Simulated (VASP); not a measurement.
Runs of VASP 6.6.1 on Hf. The structure is that of space group P6_3/mmc (No. 194), or close to it. The cells are those of the table. 

```csv
task,cell,cutoff (eV),gap on the mesh (eV),pressure (GPa),largest force (eV/Å)
electric field gradients,"a = 3.197, b = 3.197, c = 5.108 Å, angles 90.0, 90.0, 120.0°, 2 atoms",400,none,-5.2,-
single point,"a = 3.197, b = 3.183, c = 5.058 Å, angles 89.8, 89.4, 119.6°, 2 atoms",520,none,-4.1,0.02
electric field gradients,"a = 3.197, b = 3.197, c = 4.957 Å, angles 90.0, 90.0, 120.0°, 2 atoms",400,none,(a),-
electric field gradients,"a = 3.197, b = 3.197, c = 5.159 Å, angles 90.0, 90.0, 120.0°, 2 atoms",400,none,-6.2,-
single point,"a = 3.197, b = 3.224, c = 5.058 Å, angles 90.4, 91.1, 120.9°, 2 atoms",520,none,-4.1,0.05
```

Alike in all rows: level PBEsol; potentials or basis VASP PAW PBE potentials, release 64 (Hf_pv); no spin polarisation; k mesh 13 × 13 × 7; smearing fermi-dirac 0.05 eV.

Question: Estimate the missing entries.

Answer: (a) -1.9.

Caveats: the PAW data sets were made with another functional, which shifts forces and pressure a little; spin-orbit coupling is left out, which moves the levels of the heavy elements; the cell stands under tension (at least some runs).

A k mesh can miss the band edges, and the runs leave out spin-orbit coupling on Hf.

A gap of «none» marks levels without a gap at the run's occupations.

Run times: 5 timed runs behind this (inputs of 2 atoms) took 26 s to 5.5 min of wall time each (median 80 s), on one MPI rank of various Intel Xeon processors. Launch command: `mpirun -np 1 vasp_std > vasp.out`. The hosts were shared, so the times are rough.
